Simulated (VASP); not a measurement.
# RaSe (Fm-3m) in VASP: a series of runs

The runs below take RaSe through single point, with PBEsol, revPBE.

All numbers are computed with VASP 6.6.1; they aren't measurements. Logs are shortened: lines on timing, memory, paths and dates and some standing lists are left out, and cuts for length are marked.

## Step 1: The cell of the first run

It takes space group Fm-3m (No. 225, cubic). The conventional cell has a = 6.702 Å, b = 6.702 Å, c = 6.702 Å, α = 90.00°, β = 90.00°, γ = 90.00°. Ra (site symmetry m-3m) has 6 Se at 3.35 Å within 4.4 Å. Within 4.4 Å of Se (site symmetry m-3m) lie 6 Ra at 3.35 Å.

## Step 2: Single point, PBEsol (37.64 Å³/atom)

File INCAR:

```
SYSTEM = RaSe
ALGO = Normal ; EDIFF = 1E-6
ENCUT = 500 ; GGA = PS
GGA_COMPAT = .False. ; ISIF = 2
ISMEAR = 0 ; LASPH = .True.
LCHARG = .True. ; LELF = .True.
LREAL = .False. ; LVHAR = .True.
LWAVE = .False. ; NBANDS = 15
NELM = 120 ; PREC = Accurate
SIGMA = 0.05
```

File KPOINTS:

```
k-points
0
Gamma
  6 6 6
  0 0 0
```

File POSCAR:

```
RaSe
1.0
    0.0000000000      3.3512356356      3.3512356356
    3.3512356356      0.0000000000      3.3512356356
    3.3512356356      3.3512356356      0.0000000000
Ra Se
1 1
Direct
    0.5000000000      0.5000000000      0.5000000000
    0.0000000000      0.0000000000      0.0000000000
```

Potentials or basis: VASP PAW PBE potentials, release 64 (Ra_sv, Se).

Started as:

```console
> cat potpaw_PBE.64/Ra_sv/POTCAR potpaw_PBE.64/Se/POTCAR > POTCAR
> mpirun -np 1 vasp_std > vasp.out
```

OUTCAR:

```text
SYSTEM = RaSe
   EDIFF = 1E-6
   ENCUT = 500
   GGA = PS
   ISIF = 2
   ISMEAR = 0
   LASPH = .True.
   LREAL = .False.
   NELM = 120
   PREC = Accurate

 ion  position               nearest neighbor table
   1  0.500  0.500  0.500-
   2  0.000  0.000  0.000-

  LATTYP: Found a face centered cubic cell.
 ALAT       =     6.7024712712

  Lattice vectors:

 A1 = (   0.0000000000,   3.3512356356,   3.3512356356)
 A2 = (   3.3512356356,   0.0000000000,   3.3512356356)
 A3 = (   3.3512356356,   3.3512356356,   0.0000000000)

Analysis of symmetry for initial positions (statically):
=====================================================================
 Subroutine PRICEL returns:
 Original cell was already a primitive cell.

 Routine SETGRP: Setting up the symmetry group for a
 face centered cubic supercell.

 Subroutine GETGRP returns: Found 48 space group operations
 (whereof 48 operations were pure point group operations)
 out of a pool of 48 trial point group operations.

The static configuration has the point symmetry O_h .

Analysis of symmetry for dynamics (positions and initial velocities):
=====================================================================
 Subroutine PRICEL returns:
 Original cell was already a primitive cell.

 Routine SETGRP: Setting up the symmetry group for a
 face centered cubic supercell.

 Subroutine GETGRP returns: Found 48 space group operations
 (whereof 48 operations were pure point group operations)
 out of a pool of 48 trial point group operations.

The dynamic configuration has the point symmetry O_h .

 Subroutine INISYM returns: Found 48 space group operations
 (whereof 48 operations are pure point group operations),
 and found     1 'primitive' translations

----------------------------------------------------------------------------------------

                                     Primitive cell

  volume of cell :      75.2740

  direct lattice vectors                    reciprocal lattice vectors
     0.000000000  3.351235636  3.351235636    -0.149198700  0.149198700  0.149198700
     3.351235636  0.000000000  3.351235636     0.149198700 -0.149198700  0.149198700
     3.351235636  3.351235636  0.000000000     0.149198700  0.149198700 -0.149198700

  length of vectors
     4.739362887  4.739362887  4.739362887     0.258419729  0.258419729  0.258419729

  position of ions in fractional coordinates (direct lattice)
     0.500000000  0.500000000  0.500000000
     0.000000000  0.000000000  0.000000000

  ion indices of the primitive-cell ions
   primitive index   ion index
                 1           1
                 2           2

----------------------------------------------------------------------------------------

 KPOINTS: k-points

Automatic generation of k-mesh.
 Grid dimensions read from file:
 generate k-points for:    6    6    6

 Generating k-lattice:

  Cartesian coordinates                     Fractional coordinates (reciprocal lattice)
    -0.024866450  0.024866450  0.024866450     0.166666667  0.000000000  0.000000000
     0.024866450 -0.024866450  0.024866450     0.000000000  0.166666667  0.000000000
     0.024866450  0.024866450 -0.024866450     0.000000000  0.000000000  0.166666667

  Length of vectors
     0.043069955  0.043069955  0.043069955

  Shift w.r.t. Gamma in fractional coordinates (k-lattice)
     0.000000000  0.000000000  0.000000000

 Subroutine IBZKPT returns following result:
 ===========================================

 Found     16 irreducible k-points:

 Following reciprocal coordinates:
            Coordinates               Weight
  0.000000  0.000000  0.000000      1.000000
  0.166667  0.000000  0.000000      8.000000
  0.333333  0.000000  0.000000      8.000000
  0.500000  0.000000  0.000000      4.000000
  0.166667  0.166667  0.000000      6.000000
  0.333333  0.166667  0.000000     24.000000
[... 8 lines left out ...]
 -0.333333  0.333333  0.166667     24.000000
 -0.333333  0.500000  0.166667     12.000000
[... 47 lines left out ...]
  band No.  band energies     occupation
      1     -26.1100      2.00000
      2      -8.7690      2.00000
      3      -7.7552      2.00000
      4      -7.7552      2.00000
      5      -7.7552      2.00000
      6       1.9960      2.00000
      7       1.9960      2.00000
      8       1.9960      2.00000
      9       4.4798      0.00000
     10       5.8496      0.00000
     11       5.8496      0.00000
     12       5.8496      0.00000
     13       6.9520      0.00000
     14       6.9520      0.00000
     15       8.6331      0.00000

 k-point     2 :       0.1667    0.0000    0.0000
  band No.  band energies     occupation
      1     -26.1045      2.00000
      2      -9.0899      2.00000
      3      -7.7638      2.00000
      4      -7.7638      2.00000
      5      -7.4112      2.00000
      6       1.2180      2.00000
      7       1.6859      2.00000
      8       1.6859      2.00000
      9       5.4678      0.00000
     10       5.9603      0.00000
     11       6.2291      0.00000
     12       6.2291      0.00000
     13       7.6940      0.00000
     14       7.6940      0.00000
     15       9.6347      0.00000

 k-point     3 :       0.3333    0.0000    0.0000
  band No.  band energies     occupation
      1     -26.0935      2.00000
      2      -9.4954      2.00000
      3      -7.7809      2.00000
      4      -7.7809      2.00000
      5      -6.9564      2.00000
      6       0.2735      2.00000
      7       1.1992      2.00000
      8       1.1992      2.00000
      9       6.1131      0.00000
     10       7.2836      0.00000
     11       7.2836      0.00000
     12       7.5935      0.00000
     13       9.3823      0.00000
     14       9.3823      0.00000
     15      10.8661      0.00000
[... 199 lines left out ...]
 k-point    15 :      -0.3333    0.3333    0.1667
  band No.  band energies     occupation
      1     -26.0827      2.00000
      2      -9.2935      2.00000
      3      -8.0647      2.00000
      4      -7.9787      2.00000
      5      -7.1975      2.00000
      6       0.6543      2.00000
      7       1.4350      2.00000
      8       1.5239      2.00000
      9       6.2215      0.00000
     10       6.3605      0.00000
     11       8.5991      0.00000
     12       8.6183      0.00000
     13       9.2623      0.00000
     14      10.2812      0.00000
     15      11.3813      0.00000

 k-point    16 :      -0.3333    0.5000    0.1667
  band No.  band energies     occupation
      1     -26.0810      2.00000
      2      -9.0231      2.00000
      3      -8.2319      2.00000
      4      -8.0643      2.00000
      5      -7.4354      2.00000
      6       1.0832      2.00000
      7       1.6858      2.00000
      8       1.7643      2.00000
      9       5.0474      0.00000
     10       7.2950      0.00000
     11       7.8810      0.00000
     12       8.6467      0.00000
     13       9.9712      0.00000
     14       9.9967      0.00000
     15      10.5918      0.00000

------------------------ aborting loop because EDIFF is reached ----------------------------------------

  FORCE on cell =-STRESS in cart. coord.  units (eV):
  Direction    XX          YY          ZZ          XY          YZ          ZX
  --------------------------------------------------------------------------------------
  -------------------------------------------------------------------------------------
  Total        0.3794784      0.3794784      0.3794784     -0.0000000      0.0000000      0.0000000
  in kB        8.0770501      8.0770501      8.0770501     -0.0000000      0.0000000      0.0000000
  external PRESSURE =       8.0770501 kB  Pullay stress =       0.0000000 kB

 VOLUME and BASIS-vectors are now :
 -----------------------------------------------------------------------------
  energy-cutoff  :      500.00
  volume of cell :       75.27
      direct lattice vectors                 reciprocal lattice vectors
     0.000000000  3.351235636  3.351235636    -0.149198700  0.149198700  0.149198700
     3.351235636  0.000000000  3.351235636     0.149198700 -0.149198700  0.149198700
     3.351235636  3.351235636  0.000000000     0.149198700  0.149198700 -0.149198700

 POSITION                                       TOTAL-FORCE (eV/Angst)
 -----------------------------------------------------------------------------------
      3.35124      3.35124      3.35124        -0.000000     -0.000000     -0.000000
      0.00000      0.00000      0.00000         0.000000      0.000000      0.000000
 -----------------------------------------------------------------------------------
    total drift:                                0.000000      0.000000      0.000000

  FREE ENERGIE OF THE ION-ELECTRON SYSTEM (eV)
  ---------------------------------------------------
  free  energy   TOTEN  =        -9.2502414994 eV

  energy  without entropy=       -9.2502414994  energy(sigma->0) =       -9.25024150
```

Run time: 20 s. Hardware: 1 thread of Intel Xeon Platinum 8259CL at 2.50GHz (Skylake/Cascade Lake), shared host; peak memory 0.21 GiB.

What came out:

```
Free energy            : -9.2502 eV
Pressure               : 0.8 GPa
Band gap on the k mesh : 2.03 eV (least direct gap 2.06 eV)
```

Caveat: the PAW data sets were made with another functional, which shifts forces and pressure a little; spin-orbit coupling is left out, which moves the levels of the heavy elements.

## Step 3: Single point, PBEsol (36.87 Å³/atom)

This run uses another cell than the first one, of 36.87 Å³/atom.

File INCAR:

```
SYSTEM = RaSe
  PREC = Accurate
  ENCUT = 500
  EDIFF = 1E-6
  ISMEAR = 0
  SIGMA = 0.05
  LREAL = .False.
  LASPH = .True.
  NELM = 120
  ALGO = Normal
  ISIF = 2
  LWAVE = .False.
  LCHARG = .False.
  GGA = PS
  NBANDS = 15
  GGA_COMPAT = .False.
```

File KPOINTS:

```
regular mesh
0
Gamma
  6 6 6
  0 0 0
```

File POSCAR:

```
RaSe
1.0
    0.0000000000      3.3282812465      3.3282812465
    3.3282812465      0.0000000000      3.3282812465
    3.3282812465      3.3282812465      0.0000000000
Ra Se
1 1
Direct
    0.5000000000      0.5000000000      0.5000000000
    0.0000000000      0.0000000000      0.0000000000
```

Potentials or basis: VASP PAW PBE potentials, release 64 (Ra_sv, Se).

Started as:

```console
> cat potpaw_PBE.64/Ra_sv/POTCAR potpaw_PBE.64/Se/POTCAR > POTCAR
> mpirun -np 1 vasp_std > vasp.out
```

Wall time 18 s (1 thread of Intel Xeon Platinum 8259CL at 2.50GHz (Skylake/Cascade Lake), shared host); peak memory 0.21 GiB.

The run converged. Its results:

```
Free energy            : -9.2382 eV
Pressure               : 1.7 GPa
Band gap on the k mesh : 1.99 eV (least direct gap 2.01 eV)
```

Levels at points of the mesh, in eV from the valence-band top:
```
           k point  band 6  band 7  band 8  band 9  band 10  band 11
(0.00, 0.00, 0.00)    0.00    0.00    0.00    2.57     3.85     3.85
(0.50, 0.00, 0.00)   -2.13   -1.04   -1.04    5.04     5.69     6.59
(0.50, 0.50, 0.00)   -0.24   -0.02   -0.02    1.99     5.28     6.31
```

Caveat: the PAW data sets were made with another functional, which shifts forces and pressure a little; spin-orbit coupling is left out, which moves the levels of the heavy elements. A k mesh can miss the band edges.

## Step 4: Single point, PBEsol (39.17 Å³/atom)

This run uses another cell than the first one, of 39.17 Å³/atom.

Changes to INCAR since step 3:

```diff
@@ -12,4 +12,6 @@
   LWAVE = .False.
-  LCHARG = .False.
+  LCHARG = .True.
   GGA = PS
+  LELF = .True.
+  LVHAR = .True.
   NBANDS = 15
```

KPOINTS is that of step 3.

File POSCAR:

```
RaSe
1.0
    0.0000000000      3.3962240325      3.3962240325
    3.3962240325      0.0000000000      3.3962240325
    3.3962240325      3.3962240325      0.0000000000
Ra Se
1 1
Direct
    0.5000000000      0.5000000000      0.5000000000
    0.0000000000      0.0000000000      0.0000000000
```

Started as:

```console
> cat potpaw_PBE.64/Ra_sv/POTCAR potpaw_PBE.64/Se/POTCAR > POTCAR
> mpirun -np 1 vasp_std > vasp.out
```

Run time: 19 s. Hardware: 1 thread of Intel Xeon Platinum 8259CL at 2.50GHz (Skylake/Cascade Lake), shared host; peak memory 0.21 GiB.

The run converged. Its results:

```
Free energy            : -9.2510 eV
Pressure               : -0.7 GPa
Band gap on the k mesh : 2.09 eV (least direct gap 2.16 eV)
```

Levels at points of the mesh, in eV from the valence-band top:
```
           k point  band 6  band 7  band 8  band 9  band 10  band 11
(0.00, 0.00, 0.00)    0.00    0.00    0.00    2.33     3.85     3.85
(0.50, 0.00, 0.00)   -2.00   -0.93   -0.93    4.90     5.49     6.37
(0.50, 0.50, 0.00)   -0.35   -0.07   -0.07    2.09     4.95     6.14
```

Caveat: the PAW data sets were made with another functional, which shifts forces and pressure a little; spin-orbit coupling is left out, which moves the levels of the heavy elements. A k mesh can miss the band edges.

## Step 5: Single point, PBEsol

This run uses another cell than the first one, of 38.41 Å³/atom.

File INCAR:

```
SYSTEM = RaSe
  PREC = Accurate
  ENCUT = 500
  EDIFF = 1E-6
  ISMEAR = 1
  SIGMA = 0.05
  LREAL = .False.
  LASPH = .True.
  NELM = 120
  ALGO = Normal
  ISIF = 2
  LWAVE = .False.
  LCHARG = .False.
  GGA = PS
  NBANDS = 15
  GGA_COMPAT = .False.
```

File KPOINTS:

```
Automatic mesh
0
Gamma
  6 6 6
  0 0 0
```

File POSCAR:

```
RaSe
1.0
    0.0000000000      3.3738798065      3.3738798065
    3.3738798065      0.0000000000      3.3738798065
    3.3738798065      3.3738798065      0.0000000000
Ra Se
1 1
Direct
    0.5000000000      0.5000000000      0.5000000000
    0.0000000000      0.0000000000      0.0000000000
```

Started as:

```console
> cat potpaw_PBE.64/Ra_sv/POTCAR potpaw_PBE.64/Se/POTCAR > POTCAR
> mpirun -np 1 vasp_std > vasp.out
```

It took 19 s on 1 thread of Intel Xeon Platinum 8259CL at 2.50GHz (Skylake/Cascade Lake), shared host; peak memory 0.22 GiB.

The run converged. Its results:

| Item | Value |
| --- | --- |
| Free energy | -9.2542 eV |
| Pressure | 0.0 GPa |
| Band gap on the k mesh | 2.06 eV (least direct gap 2.11 eV) |

Levels at points of the mesh, in eV from the valence-band top:
| k point | band 5 | band 6 | band 7 | band 8 | band 9 | band 10 | band 11 | band 12 |
| --- | --- | --- | --- | --- | --- | --- | --- | --- |
| (0.00, 0.00, 0.00) | -9.81 | 0.00 | 0.00 | 0.00 | 2.41 | 3.85 | 3.85 | 3.85 |
| (0.50, 0.00, 0.00) | -8.85 | -2.04 | -0.96 | -0.96 | 4.95 | 5.55 | 6.44 | 6.44 |
| (0.50, 0.50, 0.00) | -10.02 | -0.31 | -0.05 | -0.05 | 2.06 | 5.05 | 6.19 | 7.08 |

Caveat: the PAW data sets were made with another functional, which shifts forces and pressure a little; spin-orbit coupling is left out, which moves the levels of the heavy elements. A k mesh can miss the band edges.

## Step 6: Single point, revPBE

This run uses another cell than the first one, of 38.41 Å³/atom.

File INCAR:

```
SYSTEM = RaSe
PREC     = Accurate       ! precision mode
ENCUT    = 500            ! plane-wave cutoff, eV
EDIFF    = 1E-6           ! SCF threshold, eV
ISMEAR   = 0              ! smearing method
SIGMA    = 0.05           ! smearing width, eV
LREAL    = .FALSE.        ! projectors in reciprocal space
LASPH    = .TRUE.         ! aspherical terms in the spheres
NELM     = 120            ! most SCF steps
ALGO     = Normal         ! electronic algorithm
ISIF     = 2              ! what is computed and relaxed
LWAVE    = .FALSE.        ! write WAVECAR
LCHARG   = .FALSE.        ! write CHGCAR
GGA      = RE             ! functional
NBANDS   = 15             ! bands
GGA_COMPAT= .FALSE.
```

File KPOINTS:

```
regular mesh
0
G
  6 6 6
  0 0 0
```

POSCAR is that of step 5.

Potentials or basis: VASP PAW PBE potentials, release 64 (Ra_sv, Se).

Started as:

```console
> cat potpaw_PBE.64/Ra_sv/POTCAR potpaw_PBE.64/Se/POTCAR > POTCAR
> mpirun -np 1 vasp_std > vasp.out
```

Run time: 19 s. Hardware: 1 thread of Intel Xeon Platinum 8259CL at 2.50GHz (Skylake/Cascade Lake), shared host; peak memory 0.22 GiB.

It converged, with:

```yaml
Free_energy: -8.1713 eV
Pressure: 2.8 GPa
Band_gap_on_the_k_mesh: 2.28 eV (least direct gap 2.33 eV)
```

Levels at points of the mesh, in eV from the valence-band top:
| k point | band 5 | band 6 | band 7 | band 8 | band 9 | band 10 | band 11 | band 12 |
| --- | --- | --- | --- | --- | --- | --- | --- | --- |
| (0.00, 0.00, 0.00) | -9.87 | 0.00 | 0.00 | 0.00 | 2.72 | 4.01 | 4.01 | 4.01 |
| (0.50, 0.00, 0.00) | -8.87 | -1.95 | -0.94 | -0.94 | 5.21 | 5.73 | 6.57 | 6.57 |
| (0.50, 0.50, 0.00) | -10.06 | -0.29 | -0.05 | -0.05 | 2.28 | 5.28 | 6.24 | 7.17 |

Caveat: the PAW data sets were made with another functional, which shifts forces and pressure a little; spin-orbit coupling is left out, which moves the levels of the heavy elements. A k mesh can miss the band edges.

## Step 7: Single point, PBEsol

This run uses another cell than the first one, of 38.41 Å³/atom.

Changes to INCAR since step 6:

```diff
@@ -4,4 +4,4 @@
 EDIFF    = 1E-6           ! SCF threshold, eV
-ISMEAR   = 0              ! smearing method
-SIGMA    = 0.05           ! smearing width, eV
+ISMEAR   = 1              ! smearing method
+SIGMA    = 0.1            ! smearing width, eV
 LREAL    = .FALSE.        ! projectors in reciprocal space
@@ -13,3 +13,3 @@
 LCHARG   = .FALSE.        ! write CHGCAR
-GGA      = RE             ! functional
+GGA      = PS             ! functional
 NBANDS   = 15             ! bands
```

File KPOINTS:

```
Automatic mesh
0
G
  6 6 6
  0 0 0
```

POSCAR is that of step 6.

Started as:

```console
> cat potpaw_PBE.64/Ra_sv/POTCAR potpaw_PBE.64/Se/POTCAR > POTCAR
> mpirun -np 1 vasp_std > vasp.out
```

It took 18 s on 1 thread of Intel Xeon Platinum 8259CL at 2.50GHz (Skylake/Cascade Lake), shared host; peak memory 0.21 GiB.

The run converged. Its results:

```
Free energy            : -9.2537 eV
Pressure               : 0.0 GPa
Band gap on the k mesh : 2.06 eV (least direct gap 2.11 eV)
```

Levels at points of the mesh, in eV from the valence-band top:
```
           k point  band 5  band 6  band 7  band 8  band 9  band 10  band 11  band 12
(0.00, 0.00, 0.00)   -9.81    0.00    0.00    0.00    2.41     3.85     3.85     3.85
(0.50, 0.00, 0.00)   -8.85   -2.04   -0.96   -0.96    4.95     5.55     6.44     6.44
(0.50, 0.50, 0.00)  -10.02   -0.31   -0.05   -0.05    2.06     5.05     6.19     7.08
```

Caveat: the PAW data sets were made with another functional, which shifts forces and pressure a little; spin-orbit coupling is left out, which moves the levels of the heavy elements.

## Step 8: The runs side by side

| level | cell | smearing | gap on the mesh (eV) | pressure (GPa) |
| --- | --- | --- | --- | --- |
| PBEsol | a = 4.739 Å, angles 60.0°, 2 atoms | gaussian 0.05 eV | 2.03 | 0.8 |
| PBEsol | a = 4.707 Å, angles 60.0°, 2 atoms | gaussian 0.05 eV | 1.99 | 1.7 |
| PBEsol | a = 4.803 Å, angles 60.0°, 2 atoms | gaussian 0.05 eV | 2.09 | -0.7 |
| PBEsol | a = 4.771 Å, angles 60.0°, 2 atoms | methfessel-paxton 0.05 eV | 2.06 | 0.0 |
| revPBE | a = 4.771 Å, angles 60.0°, 2 atoms | gaussian 0.05 eV | 2.28 | 2.8 |
| PBEsol | a = 4.771 Å, angles 60.0°, 2 atoms | methfessel-paxton 0.1 eV | 2.06 | 0.0 |

Alike in all rows: task single point; potentials or basis VASP PAW PBE potentials, release 64 (Ra_sv, Se); no spin polarisation; k mesh 6 × 6 × 6; cutoff (eV) 500.

Caveats: the PAW data sets were made with another functional, which shifts forces and pressure a little; spin-orbit coupling is left out, which moves the levels of the heavy elements.

Absolute energies hang on the potentials; compare differences alone.
